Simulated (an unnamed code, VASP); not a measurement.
**Nb2B5 in VASP and in the unnamed code**

File INCAR:

```
SYSTEM = Nb2B5
PREC = Accurate
ENCUT = 600
EDIFF = 1E-7
ISMEAR = 0
SIGMA = 0.1
LREAL = .FALSE.
LASPH = .TRUE.
NELM = 100
ALGO = Normal
ISIF = 3
LWAVE = .FALSE.
LCHARG = .FALSE.
GGA = PE
IBRION = 2
NSW = 90
EDIFFG = -0.04
```

Contents of KPOINTS:

```
regular mesh
0
G
  4 4 4
  0 0 0
```

Contents of POSCAR:

```
Nb2B5
1.0
    0.0000000000      5.0714618500      5.0714618500
    5.0714618500      0.0000000000      5.0714618500
    5.0714618500      5.0714618500      0.0000000000
Nb B
4 10
Direct
    0.1250000000      0.1250000000      0.1250000000
    0.6250000000      0.1250000000      0.1250000000
    0.1250000000      0.1250000000      0.6250000000
    0.1250000000      0.6250000000      0.1250000000
    0.7500000000      0.7500000000      0.7500000000
    0.5000000000      0.5000000000      0.5000000000
    0.8755000200      0.8755000200      0.8755000200
    0.8765000700      0.3744999800      0.3744999800
    0.8755000200      0.8755000200      0.3734999300
    0.3744999800      0.8765000700      0.3744999800
    0.3734999300      0.8755000200      0.8755000200
    0.3744999800      0.3744999800      0.3744999800
    0.8755000200      0.3734999300      0.8755000200
    0.3744999800      0.3744999800      0.8765000700
```

Input for the unnamed code:

```yaml
crystal:
  lattice:
    - [0.0, 5.07146185, 5.07146185]
    - [5.07146185, 0.0, 5.07146185]
    - [5.07146185, 5.07146185, 0.0]
  atoms:
    - { symbol: Nb, position: [0.125, 0.125, 0.125] }
    - { symbol: Nb, position: [0.625, 0.125, 0.125] }
    - { symbol: Nb, position: [0.125, 0.125, 0.625] }
    - { symbol: Nb, position: [0.125, 0.625, 0.125] }
    - { symbol: B, position: [0.75, 0.75, 0.75] }
    - { symbol: B, position: [0.5, 0.5, 0.5] }
    - { symbol: B, position: [0.87550002, 0.87550002, 0.87550002] }
    - { symbol: B, position: [0.87650007, 0.37449998, 0.37449998] }
    - { symbol: B, position: [0.87550002, 0.87550002, 0.37349993] }
    - { symbol: B, position: [0.37449998, 0.87650007, 0.37449998] }
    - { symbol: B, position: [0.37349993, 0.87550002, 0.87550002] }
    - { symbol: B, position: [0.37449998, 0.37449998, 0.37449998] }
    - { symbol: B, position: [0.87550002, 0.37349993, 0.87550002] }
    - { symbol: B, position: [0.37449998, 0.37449998, 0.87650007] }
basis:
  ecutwfc: 420
kpoints:
  mp_grid: { grid: [4, 4, 4] }
hamiltonian:
  xc: pbe
scf:
  occupations: { method: gaussian, width: 0.1 }
  lower_state_search: "off"
output:
  forces: true
  stress: true
  eigenvalues: true
relax:
  adjacent_minimum: "off"
  f_tol: 0.04
  max_steps: 70
  cell: { stress_tol: 0.4 }
```

Alike in both runs: task relaxation of cell and atoms; functional PBE; k mesh 4 × 4 × 4; occupations gaussian, width 0.1 eV; no spin polarisation.

```csv
,VASP,unnamed code
version,VASP 6.6.1,unnamed code
potentials or method,"VASP PAW PBE potentials, release 64 (Nb_sv, B)","scalar-relativistic, plane waves, PAW"
plane-wave cutoff (eV),600,420
valence electrons in the cell,82,82
```

VASP gave:

```
gap on the k mesh at the Fermi level, each at its own relaxed structure (eV)  : none
relaxed volume (Å³/atom)                                                      : 12.09
relaxed length of the cell vector where the two differ most in proportion (Å) : 6.209
```

Task: Which values does the unnamed code return?

Result: gap on the k mesh at the Fermi level, each at its own relaxed structure (eV): none; relaxed volume (Å³/atom): 12.11; relaxed length of the cell vector where the two differ most in proportion (Å): 6.213.

A gap of «none» marks a metal or a gap that the smearing closes.

Noted on VASP's run: the volume moved by over 15 %.

Cost of the runs:

- unnamed code: 88 s of wall time on 1 thread of an AMD EPYC (Zen 3), started by `dft run input.yaml --threads 1 --pin off --max-ram 2560MiB --backend cpu --events-out ev --progress --plain --runs-dir out`.

Each time is that of a single run on a shared host, so it is rough. The unnamed code's time covers its whole relaxation, of 7 steps. The unnamed code was a development build. These times show the scale of the cost.
